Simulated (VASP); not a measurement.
# MgSi11N15 (a cell with a defect) in VASP: further runs

The runs below take MgSi11N15 (a cell with a defect) through single point, with PBE.

All numbers are computed with VASP 6.6.1; they aren't measurements. Logs are shortened: lines on timing, memory, paths and dates and some standing lists are left out, and cuts for length are marked.

### 1 The cell of the first run

The cell holds a defect, 27 atoms: a = 7.663 Å, b = 7.663 Å, c = 5.852 Å, α = 90.00°, β = 90.00°, γ = 120.00°.

### 2 Single point, PBE

File INCAR:

```
SYSTEM = MgSi11N15
PREC     = Accurate       ! precision mode
ENCUT    = 520            ! plane-wave cutoff, eV
EDIFF    = 1E-6           ! SCF threshold, eV
ISMEAR   = -1             ! smearing method
SIGMA    = 0.01           ! smearing width, eV
LREAL    = .False.        ! projectors in reciprocal space
LASPH    = .True.         ! aspherical terms in the spheres
NELM     = 120            ! most SCF steps
ALGO     = Normal         ! electronic algorithm
ISIF     = 2              ! what is computed and relaxed
LWAVE    = .False.        ! write WAVECAR
LCHARG   = .False.        ! write CHGCAR
GGA      = PE             ! functional
NBANDS   = 80             ! bands
NELECT   = 120.0        
GGA_COMPAT= .False.
```

File KPOINTS:

```
regular mesh
0
Gamma
  1 1 1
  0 0 0
```

File POSCAR:

```
MgSi11N15
1.0
    7.6633883300      0.0000000000      0.0000000000
   -3.8316941700      6.6366889800      0.0000000000
    0.0000000000      0.0000000000      5.8522780000
Si N Mg
11 15 1
Direct
    0.2567845802      0.8078663948      0.2949531789
    0.3809446407      0.2249046180      0.1395818859
    0.7978122071      0.5914190060      0.1116108975
    0.1697105759      0.3731628840      0.3831716470
    0.5923099874      0.7911360644      0.3992877645
    0.7654838310      0.2124475027      0.1637493981
    0.2905951602      0.8758417062      0.7932878445
    0.9347798668      0.7210487058      0.6234365490
    0.1942730598      0.4291926303      0.9010265746
    0.6104705473      0.8068318428      0.8855252604
    0.8119978194      0.2461813421      0.6949729661
    0.3352996799      0.6285260636      0.3420703870
    0.6428698309      0.3482005872      0.2059953406
    0.9934560230      0.7002172339      0.3405919883
    0.3061607229      0.9741780908      0.0642676237
    0.6957990866      0.7554443210      0.1361259667
    0.2747401916      0.2260803549      0.3923976270
    0.0224046973      0.3412837345      0.1433370048
    0.6915005867      0.0934110370      0.4415639517
    0.3465601106      0.6911657325      0.8584759644
    0.8329028221      0.5123325818      0.8158602513
    0.4689040890      0.9518202554      0.5068950928
    0.7131212036      0.7574499898      0.6341575024
    0.3680138879      0.3572561570      0.9164689374
    0.0567392774      0.3408458656      0.6481199287
    0.6973998891      0.0721772561      0.9090933479
    0.5031691690      0.3718464143      0.6216956884
```

Potentials or basis: VASP PAW PBE potentials, release 64 (Si, N, Mg).

Command:

```console
cat potpaw_PBE.64/Si/POTCAR potpaw_PBE.64/N/POTCAR potpaw_PBE.64/Mg/POTCAR > POTCAR
mpirun -np 1 vasp_gam > vasp.out
```

OUTCAR:

```text
SYSTEM = MgSi11N15
   PREC = Accurate
   ENCUT = 520
   EDIFF = 1E-6
   ISMEAR = -1
   LREAL = .False.
   LASPH = .True.
   NELM = 120
   ISIF = 2
   GGA = PE
   NELECT = 120.0

 ion  position               nearest neighbor table
   1  0.257  0.808  0.295-  15 1.76  12 1.78  14 1.78  22 1.90   5 2.71   8 2.93   7 2.95   7 2.97
                             2 2.98   4 3.10
   2  0.381  0.225  0.140-  24 1.69  17 1.69  15 1.76  13 1.78   4 2.79   9 2.95   1 2.98   6 3.00
                            27 3.01   3 3.02   7 3.14  27 3.21
   3  0.798  0.591  0.112-  13 1.73  16 1.79  14 1.87  21 1.90   6 2.81  10 2.98   2 3.02   8 3.03

   4  0.170  0.373  0.383-  17 1.68  25 1.73  12 1.74  18 1.74   2 2.79   9 2.85  27 2.92   6 2.99
                            11 3.02   9 3.05   1 3.10
   5  0.592  0.791  0.399-  23 1.75  12 1.76  16 1.81  22 1.99  19 2.06   1 2.71  10 2.85  10 3.01
                             6 3.13  27 3.21
   6  0.765  0.212  0.164-  18 1.71  13 1.73  26 1.76  19 1.81  11 2.76   3 2.81   4 2.99   2 3.00
                            11 3.13   5 3.13
   7  0.291  0.876  0.793-  20 1.71  15 1.73  22 2.05   8 2.57  10 2.81   1 2.95   1 2.97   2 3.14

   8  0.935  0.721  0.623-  14 1.74  21 1.79  23 1.86   7 2.57   1 2.93   3 3.03  27 3.04
   9  0.194  0.429  0.901-  24 1.68  25 1.75  20 1.76  18 1.82  11 2.81   4 2.85   2 2.95   4 3.05
                            10 3.05  27 3.08
  10  0.610  0.807  0.886-  16 1.73  20 1.76  23 1.80  26 1.80   7 2.81   5 2.85   3 2.98   5 3.01
                             9 3.05  11 3.12  27 3.38
  11  0.812  0.246  0.695-  25 1.66  26 1.72  19 1.83  21 2.09   6 2.76   9 2.81  27 3.00   4 3.02
                            10 3.12   6 3.13
  12  0.335  0.629  0.342-   4 1.74   5 1.76   1 1.78
  13  0.643  0.348  0.206-   3 1.73   6 1.73   2 1.78  27 2.70
  14  0.993  0.700  0.341-   8 1.74   1 1.78   3 1.87
  15  0.306  0.974  0.064-   7 1.73   1 1.76   2 1.76
  16  0.696  0.755  0.136-  10 1.73   3 1.79   5 1.81
  17  0.275  0.226  0.392-   4 1.68   2 1.69  27 2.04
  18  0.022  0.341  0.143-   6 1.71   4 1.74   9 1.82
  19  0.692  0.093  0.442-  22 1.54   6 1.81  11 1.83   5 2.06
  20  0.347  0.691  0.858-   7 1.71  10 1.76   9 1.76
  21  0.833  0.512  0.816-   8 1.79   3 1.90  11 2.09  27 2.47
  22  0.469  0.952  0.507-  19 1.54   1 1.90   5 1.99   7 2.05
  23  0.713  0.757  0.634-   5 1.75  10 1.80   8 1.86  27 2.56
  24  0.368  0.357  0.916-   9 1.68   2 1.69  27 1.99
  25  0.057  0.341  0.648-  11 1.66   4 1.73   9 1.75
  26  0.697  0.072  0.909-  11 1.72   6 1.76  10 1.80
  27  0.503  0.372  0.622-  24 1.99  17 2.04  21 2.47  23 2.56  13 2.70   4 2.92  11 3.00   2 3.01
                             8 3.04   9 3.08   2 3.21   5 3.21  10 3.38

  LATTYP: Found a hexagonal cell.
 ALAT       =     7.6633883300
 C/A-ratio  =     0.7636671597

  Lattice vectors:

 A1 = (   7.6633883300,   0.0000000000,   0.0000000000)
 A2 = (  -3.8316941700,   6.6366889800,   0.0000000000)
 A3 = (   0.0000000000,   0.0000000000,   5.8522780000)

Analysis of symmetry for initial positions (statically):
=====================================================================
 Subroutine PRICEL returns:
 Original cell was already a primitive cell.

 Routine SETGRP: Setting up the symmetry group for a
 hexagonal supercell.

 Subroutine GETGRP returns: Found  1 space group operations
 (whereof  1 operations were pure point group operations)
 out of a pool of 24 trial point group operations.

The static configuration has the point symmetry C_1 .

Analysis of symmetry for dynamics (positions and initial velocities):
=====================================================================
 Subroutine PRICEL returns:
 Original cell was already a primitive cell.

 Routine SETGRP: Setting up the symmetry group for a
 hexagonal supercell.

 Subroutine GETGRP returns: Found  1 space group operations
 (whereof  1 operations were pure point group operations)
 out of a pool of 24 trial point group operations.

The dynamic configuration has the point symmetry C_1 .

[... 41 lines left out ...]
   TEBEG  =    0.0;   TEEND  =   0.0 temperature during run
   PSTRESS=    0.0 pullay stress
   NELECT =     120.0000    total number of electrons
   NUPDOWN=      -1.0000    fix difference up-down
   EMIN   =  10.00;   EMAX   =-10.00  energy-range for DOS
   EFERMI =   0.00;   METHOD = LEGACY
   ISMEAR =    -1;   SIGMA  =   0.01  broadening in eV -4-tet -1-fermi 0-gaus
   EFERMI_NEDOS =   21; number of points for ismear=-14 and -15
   IALGO  =     38    algorithm
   IMIX   =      4    mixing-type and parameters
     AMIX     =   0.40;   BMIX     =  1.00
     AMIX_MAG =   1.60;   BMIX_MAG =  1.00
  volume/ion in A,a.u.               =      11.02        74.39
  Fermi-wavevector in a.u.,A,eV,Ry     =   1.209399  2.285432 19.900496  1.462645
  Thomas-Fermi vector in A             =   2.344977
   LORBIT       =      0    0 simple, 1 ext, 2 COOP (PROOUT), +10 PAW based schemes
   GGA     = PE    functional components
   LHFCALC =     F    Hartree Fock is set to
   AEXX    =    0.0000 exact exchange contribution
   IVDW    =     0    specifies the selected vdW correction
   LEPSILON=     F    determine dielectric tensor
   LRPA    =     F    only Hartree local field effects (RPA)
 non-spin polarized calculation
  energy-cutoff  :      520.00
  volume of cell :      297.64
 maximum number of plane-waves:      3980
 NGX is ok and might be reduce to    60
   NGX = 29   NGY = 29   NGZ = 21

 number of electron     119.9999996 magnetization

 Free energy of the ion-electron system (eV)
  ---------------------------------------------------
  ext. energy  EPLUGINS =         0.00000000
  ---------------------------------------------------
  free energy    TOTEN  =      -207.95932216 eV

  energy without entropy =     -207.95932216  energy(sigma->0) =     -207.95932216

 E-fermi :   6.6190     XC(G=0): -10.5440

 val. band max:        6.2997101434   @ k =   0.0000   0.0000   0.0000
 cond. band min:       8.0287899224   @ k =   0.0000   0.0000   0.0000
 fundamental gap:      1.7290797790
 Fermi energy:         6.6190394538

 k-point     1 :       0.0000    0.0000    0.0000
  band No.  band energies     occupation
      1     -12.9157      2.00000
      2     -10.9913      2.00000
      3     -10.2420      2.00000
      4      -9.9681      2.00000
      5      -9.8608      2.00000
      6      -9.5923      2.00000
[... 64 lines left out ...]
     71      11.5269      0.00000
     72      11.9060      0.00000
 [bands above 72 left out]

------------------------ aborting loop because EDIFF is reached ----------------------------------------

  FORCE on cell =-STRESS in cart. coord.  units (eV):
  Direction    XX          YY          ZZ          XY          YZ          ZX
  --------------------------------------------------------------------------------------
  -------------------------------------------------------------------------------------
  Total      -14.6606036    -12.7665672    -10.0831941      0.1028065     -8.1490523      8.9144674
  in kB      -78.9160221    -68.7206833    -54.2764536      0.5533933    -43.8652331     47.9853577
  external PRESSURE =     -67.3043864 kB  Pullay stress =       0.0000000 kB

 VOLUME and BASIS-vectors are now :
 -----------------------------------------------------------------------------
  energy-cutoff  :      520.00
  volume of cell :      297.64
      direct lattice vectors                 reciprocal lattice vectors
     7.663388330  0.000000000  0.000000000     0.130490582  0.075338772  0.000000000
    -3.831694170  6.636688980  0.000000000     0.000000000  0.150677545  0.000000000
     0.000000000  0.000000000  5.852278000     0.000000000  0.000000000  0.170873632

 POSITION                                       TOTAL-FORCE (eV/Angst)
 -----------------------------------------------------------------------------------
     -1.12766      5.36156      1.72615         0.000392     -0.001128      0.006234
      2.05756      1.49262      0.81687         0.033843     -0.022033     -0.007674
      3.84781      3.92506      0.65318        -0.020045      0.020674      0.025161
     -0.12929      2.47657      2.24243         0.005032      0.024499      0.024606
      1.50771      5.25052      2.33674         0.007586      0.028001      0.010394
      5.05217      1.40995      0.95831        -0.004090     -0.004026     -0.019428
[... 19 lines left out ...]
      5.06789      0.47902      5.32027         0.003529     -0.015071      0.004221
      2.43118      2.46783      3.63834        -0.009405      0.025502      0.006297
 -----------------------------------------------------------------------------------
    total drift:                               -0.000518     -0.000441      0.000793

  FREE ENERGIE OF THE ION-ELECTRON SYSTEM (eV)
  ---------------------------------------------------
  free  energy   TOTEN  =      -207.9593221550 eV

  energy  without entropy=     -207.9593221550  energy(sigma->0) =     -207.95932216
```

Wall time 60 s (1 thread of Intel Xeon 8481C, shared host); peak memory 0.38 GiB.

Results:

- Free energy: -207.9593 eV
- Largest force: 0.125 eV/Å

Forces in eV/Å, atoms in the order of the input:
```
Si   0.000 -0.001  0.006
Si   0.034 -0.022 -0.008
Si  -0.020  0.021  0.025
Si   0.005  0.024  0.025
Si   0.008  0.028  0.010
Si  -0.004 -0.004 -0.019
Si   0.005 -0.006  0.001
Si   0.008  0.014 -0.002
Si  -0.001  0.007 -0.038
Si   0.007  0.003  0.005
Si  -0.025  0.017  0.009
N   -0.003 -0.033 -0.012
N    0.002 -0.021 -0.009
N   -0.001  0.005 -0.014
N   -0.003  0.038 -0.013
N    0.002 -0.010 -0.002
N    0.017  0.015  0.005
N    0.016 -0.004  0.029
N    0.059  0.036 -0.043
N    0.007 -0.021 -0.013
N   -0.011 -0.027 -0.008
N   -0.111 -0.045  0.035
N   -0.002 -0.017  0.003
N    0.008 -0.007  0.036
N    0.010  0.000 -0.020
N    0.004 -0.015  0.004
Mg  -0.009  0.026  0.006
```

Caveat: the k points lie up to 1.07 Å⁻¹ apart, too coarse for converged energies, forces and pressures; the cell carries a net charge on a neutralising background, which shifts energy and pressure; the cell is charged against a uniform background, so pressure and absolute levels hang on convention.

### 3 Single point, PBE

File INCAR:

```
SYSTEM = MgSi11N15
PREC = Accurate ; ENCUT = 520
EDIFF = 1E-6 ; ISMEAR = -1
SIGMA = 0.01 ; LREAL = .False.
LASPH = .True. ; NELM = 120
ALGO = Normal ; ISIF = 2
LWAVE = .False. ; LCHARG = .False.
GGA = PE ; NBANDS = 80
NELECT = 120.0 ; GGA_COMPAT = .False.
```

KPOINTS is that of step 2.

File POSCAR:

```
MgSi11N15
1.0
    7.6633883300      0.0000000000      0.0000000000
   -3.8316941700      6.6366889800      0.0000000000
    0.0000000000      0.0000000000      5.8522780000
Si N Mg
11 15 1
Direct
    0.2375929434      0.8185141742      0.3497776421
    0.3833471800      0.2209757010      0.1285239696
    0.8098613281      0.5904072063      0.1212343296
    0.1752990993      0.3952570337      0.3708284193
    0.5966266999      0.7818941065      0.3733416287
    0.7700687959      0.1968808549      0.1404760676
    0.2410112676      0.8237181246      0.8538085511
    0.9063439428      0.7160734840      0.6177592725
    0.1879981985      0.4131008713      0.8889781039
    0.5936844931      0.7772125552      0.8839455337
    0.8090893784      0.1440248297      0.6409644245
    0.3387262556      0.6578650910      0.3631259486
    0.6494530679      0.3346540732      0.1752937916
    0.9721645472      0.6830966486      0.3571629714
    0.2974386949      0.9599542813      0.0998271101
    0.6855439140      0.7284123174      0.1276965995
    0.2757561001      0.2478653143      0.3637187092
    0.0271177098      0.3483484019      0.1262908221
    0.7031500278      0.0471641810      0.3874397286
    0.3396693776      0.6698881044      0.8674241039
    0.9399561795      0.6277479648      0.8632023291
    0.2922292748      0.9403374211      0.6037754871
    0.7025216139      0.7522395603      0.6275383705
    0.3620004217      0.3388242250      0.8978548182
    0.0442722002      0.3309645829      0.6352878315
    0.6946570669      0.0484218864      0.8894097307
    0.4350830474      0.2533864409      0.6186110776
```

Potentials or basis: VASP PAW PBE potentials, release 64 (Si, N, Mg).

Command:

```console
cat potpaw_PBE.64/Si/POTCAR potpaw_PBE.64/N/POTCAR potpaw_PBE.64/Mg/POTCAR > POTCAR
mpirun -np 1 vasp_gam > vasp.out
```

It took 62 s on 1 thread of Intel Xeon 8481C, shared host; peak memory 0.38 GiB.

Results (log left out):

```
Free energy   : -213.7451 eV
Largest force : 1.573 eV/Å
```

Forces on the atoms (eV/Å):
```
Si  -0.177  0.095  0.287
Si   0.133  0.050 -0.096
Si   0.175  0.153  0.056
Si  -0.003  0.218 -0.066
Si   0.027 -0.068 -0.113
Si   0.096 -0.038 -0.173
Si  -0.513 -0.570  0.468
Si  -0.044  0.308 -0.062
Si   0.062 -0.040 -0.110
Si  -0.018 -0.048 -0.016
Si   0.491 -0.520 -0.244
N   -0.113  0.186  0.133
N    0.138  0.037 -0.393
N   -0.070 -0.085  0.034
N    0.120  0.013  0.276
N    0.014 -0.116 -0.043
N    0.045  0.279 -0.209
N    0.045  0.095 -0.091
N    0.033 -0.112 -0.223
N    0.039 -0.069  0.052
N    0.745  1.349  0.313
N   -1.272 -0.360  0.527
N   -0.021  0.115 -0.028
N    0.077 -0.066 -0.117
N    0.011  0.014 -0.078
N    0.160 -0.035 -0.115
Mg  -0.181 -0.784  0.030
```

Levels at points of the mesh, in eV from the Fermi level:
```
           k point  band 57  band 58  band 59  band 60  band 61  band 62  band 63  band 64
(0.00, 0.00, 0.00)    -0.73    -0.61    -0.45    -0.32     1.78     2.88     3.50     3.83
```

Caveat: the k points lie up to 1.07 Å⁻¹ apart, too coarse for converged energies, forces and pressures; the cell carries a net charge on a neutralising background, which shifts energy and pressure; the cell is charged against a uniform background, so pressure and absolute levels hang on convention.

### 4 Single point, PBE, collinear spin

File INCAR:

```
PREC = Accurate ; ENCUT = 520
EDIFF = 1E-6 ; ISMEAR = -1
SIGMA = 0.01 ; LREAL = False
LASPH = True ; NELM = 200
ALGO = Normal ; ISIF = 2
LWAVE = False ; LCHARG = False
ISPIN = 2 ; MAGMOM = 0 0 0 0 0 0 0 0 0 0 0 0 0.05 0 0.01 0 0.02 0 0.06 0 0 0.51 0 0.01 0 0.07 0
LORBIT = 11 ; NUPDOWN = 1.0
GGA = PE ; NBANDS = 84
GGA_COMPAT = False
```

File KPOINTS:

```
regular mesh
0
Gamma
  1 1 1
```

File POSCAR:

```
MgSi11N15
1.0
    7.6633883300      0.0000000000      0.0000000000
   -3.8316941700      6.6366889800      0.0000000000
    0.0000000000      0.0000000000      5.8522780000
Si N Mg
11 15 1
Direct
    0.2438311404      0.8398519227      0.4057115879
    0.3766711481      0.2203970993      0.1267280878
    0.8083866203      0.5696956738      0.1306053814
    0.1627748464      0.4097516108      0.3716915020
    0.5854735550      0.7515485531      0.3661548546
    0.7687266855      0.1653407299      0.1229398193
    0.2242457913      0.8182747476      0.8789818255
    0.8931490747      0.7045513228      0.6283621523
    0.1576995343      0.3956528636      0.8786031696
    0.5823709847      0.7530919431      0.8836620543
    0.7689989925      0.1352195353      0.6157022958
    0.3333109483      0.6725751370      0.3918253712
    0.6456167160      0.3109568651      0.1203895304
    0.9646708903      0.6737379156      0.3733527355
    0.2985235559      0.9615754210      0.1345187293
    0.6455818762      0.6671760592      0.1228084175
    0.3105061429      0.3066450765      0.3554383438
    0.0158556478      0.3659785787      0.1251586134
    0.7469610428      0.0130233615      0.3544604340
    0.3265634512      0.6606783915      0.8718864688
    0.9587973505      0.6707989501      0.8866856633
    0.5443049584      1.1259766764      0.5831276300
    0.6607570371      0.6850277320      0.6275826268
    0.2818281597      0.2658580213      0.8886737780
    0.0161151802      0.3300876396      0.6235951197
    0.7238411325      0.0162368615      0.8816158426
    0.4581616882      0.3237022266      0.6286300822
```

Command:

```console
cat potpaw_PBE.64/Si/POTCAR potpaw_PBE.64/N/POTCAR potpaw_PBE.64/Mg/POTCAR > POTCAR
mpirun -np 1 vasp_gam > vasp.out
```

It took 3.2 min on 1 thread of Intel Xeon (Emerald Rapids), shared host; peak memory 0.52 GiB.

Results (log left out):

* Free energy: -204.2103 eV
* Pressure: 3.9 GPa
* Largest force: 0.061 eV/Å
* Net moment: 1.00 μB per cell
* Site moments: Si +0.01, -0.00, +0.00, -0.01 (each value once); N +0.00, +0.04, +0.01, +0.02, +0.06, -0.00, +0.49 (each value once); Mg -0.00 μB
* Valence electrons inside the program's atomic spheres: Si 1.52, 1.65, 1.61, 1.64, 1.63, 1.58, 1.69, 1.67 (each value once); N 3.95, 3.88, 3.92, 3.98, 3.94, 3.93, 3.96, 3.69 (each value once); Mg 0.49

Forces in eV/Å, atoms in the order of the input:
```
Si  -0.007  0.001 -0.007
Si   0.015 -0.008  0.010
Si   0.011  0.028  0.001
Si  -0.006  0.017  0.009
Si   0.011 -0.003  0.007
Si   0.001 -0.005 -0.001
Si  -0.009 -0.015  0.027
Si   0.026  0.014  0.002
Si  -0.014  0.008 -0.011
Si   0.016 -0.009 -0.005
Si   0.056 -0.018  0.015
N    0.008 -0.017  0.002
N   -0.004 -0.016 -0.004
N   -0.021 -0.017 -0.023
N   -0.002  0.029 -0.014
N    0.000 -0.002 -0.003
N   -0.003 -0.012 -0.019
N    0.012 -0.004  0.000
N   -0.006  0.000  0.007
N    0.004 -0.002 -0.005
N   -0.018 -0.006  0.008
N   -0.046  0.013  0.001
N   -0.018 -0.002  0.004
N    0.011  0.008  0.012
N   -0.002  0.005  0.001
N   -0.009  0.010 -0.015
Mg  -0.005  0.002  0.001
```

Stress tensor (GPa, compression positive):
```
 1.52 -1.45 -1.64
-1.45  0.20 -1.52
-1.64 -1.52 10.03
```

Caveat: the k points lie up to 1.07 Å⁻¹ apart, too coarse for converged energies, forces and pressures; the total moment is fixed, so each spin has its own Fermi level and the state may be an excited one.
